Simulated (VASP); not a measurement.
NaH:

```
CELL_PARAMETERS angstrom
0.00000 2.59692 2.59692
2.59692 0.00000 2.59692
2.59692 2.59692 0.00000
ATOMIC_POSITIONS crystal
Na 0.00000 0.00000 0.00000
H 0.25000 0.25000 0.25000
```

Base run:

- Program: VASP 6.6.1
- Functional: r2SCAN
- Potentials or basis: VASP PAW PBE potentials, release 64 (Na_pv, H)
- Cutoff: 550 eV
- k mesh: 6 × 6 × 6
- Occupations: methfessel-paxton, width 0.5 eV
- Spin: no spin polarisation

Its results: band gap on the k mesh 4.07 eV (least direct gap 4.74 eV); pressure -0.2 GPa.

**Question.** After a change of settings the same cell gave: band gap on the k mesh 4.00 eV (least direct gap 4.68 eV); pressure -0.3 GPa. Which change was it?
A. k mesh from 6 × 6 × 6 to 5 × 5 × 5; occupations from methfessel-paxton, width 0.5 eV to gaussian, width 0.01 eV
B. functional from r2SCAN to PBEsol; cutoff from 550 eV to 500 eV; occupations from methfessel-paxton, width 0.5 eV to gaussian, width 0.01 eV
C. occupations from methfessel-paxton, width 0.5 eV to gaussian, width 0.01 eV; dispersion from none to rVV10

**Answer.** C.

Caveats: the structure was generated, so it needn't be the stable form of NaH; the PAW data sets were made with another functional, which shifts forces and pressure a little.

Timing: 6 timed runs behind this (inputs of 2 atoms) took 11 s to 4 min of wall time each (median 47 s), on one MPI rank of Intel Xeon 8259CL. Of these: PBEsol single point, 11 s; r2SCAN single point (4 runs), 34 s to 4 min each. Launch command: `mpirun -np 1 vasp_std > vasp.out`. This isn't a like-for-like benchmark. The hosts were shared, so the times are rough.
